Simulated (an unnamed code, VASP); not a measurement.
# GaAs: VASP beside the unnamed code

```
Ga As
1.0
     0.11523    2.82990    2.82990
     2.82990    0.11523    2.82990
     2.82990    2.82990    0.11523
Ga As
1 1
Direct
  0.00290 0.00290 0.00290
  0.24710 0.24710 0.24710
```

Change from the starting cell: epitaxial_111 strain -4.2%.

Alike in both runs: task single point; functional r2SCAN; k mesh 8 × 8 × 8; no spin polarisation.

```csv
,VASP,unnamed code
version,VASP 6.6.1,unnamed code
potentials or method,"VASP PAW PBE potentials, release 64 (Ga_d, As)","plane waves, PAW"
plane-wave cutoff (eV),520,500
occupations,"gaussian, width 0.01 eV",fixed
valence electrons in the cell,18,28
```

|  | VASP | unnamed code | unnamed code less VASP |
| --- | --- | --- | --- |
| gap on the k mesh at the Fermi level (eV) | 1.06 | 1.08 | +0.020 |
| pressure (GPa) | 5.8 | 5.6 | -0.13 |
| traceless stress, the component that is largest in VASP (GPa) | -2.84 | -2.85 | -0.005 |
| rms of the force components (eV/Å) | 0.006 | 0.005 | -0.0010 |

VASP's potentials were made for PBE, not for r2SCAN. Atom by atom the forces differ by 0.001 eV/Å (rms over components). VASP's potentials hold 18 valence electrons a cell and the unnamed code's 28, so a difference there can come from the potentials and not from the codes.
